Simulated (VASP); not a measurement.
Here is a VASP 6.6.1 calculation.

INCAR

```
SYSTEM = Si4N
PREC = Accurate
ENCUT = 600
EDIFF = 1E-6
ISMEAR = 0
SIGMA = 0.1
LREAL = .False.
LASPH = .True.
NELM = 120
ALGO = Normal
ISIF = 2
LWAVE = .False.
LCHARG = .False.
GGA = PE
NBANDS = 32
GGA_COMPAT = .False.
```

KPOINTS

```
Automatic mesh
0
Gamma
  6 6 1
  0 0 0
```

The input POSCAR:

```
Si4N
1.0
    2.8722880620      0.0000000000      0.0000000000
   -1.4361440310      2.4874744287      0.0000000000
    0.0000000000      0.0000000000     20.4996952601
Si N
8 2
Direct
    0.3333333333      0.6666666667      0.0473064806
    0.3333333333      0.6666666667      0.1677677580
    0.0000000000      0.0000000000      0.3795796915
    0.0000000000      0.0000000000      0.2622684209
    0.6666666667      0.3333333333      0.9526935194
    0.6666666667      0.3333333333      0.8322322420
    0.0000000000      0.0000000000      0.6204203085
    0.0000000000      0.0000000000      0.7377315791
    0.6666666667      0.3333333333      0.4075040455
    0.3333333333      0.6666666667      0.5924959545
```

Potentials or basis: VASP PAW PBE potentials, release 64 (Si, N).

The run is started by

```bash
$ cat potpaw_PBE.64/Si/POTCAR potpaw_PBE.64/N/POTCAR > POTCAR
$ mpirun -np 1 vasp_std > vasp.out
```

Problem. Predict the pressure.

Solution. 0.0 GPa.

Problem. Predict the largest force.

Solution. 0.031 eV/Å.

Problem. Predict the band gap on the k mesh.

Solution. Zero (bands 21 and 22 overlap by 6.43 eV).

Stress tensor (GPa, compression positive):
```
0.00 0.00 0.00
0.00 0.00 0.00
0.00 0.00 0.14
```

Caveat: the k points lie up to 0.42 Å⁻¹ apart, too coarse for converged energies and pressures of a metal.

The PBE single point behind this (10 atoms in its input) needed 54 s (wall time) on one MPI rank of Intel Xeon 8481C. The host was shared with other jobs.
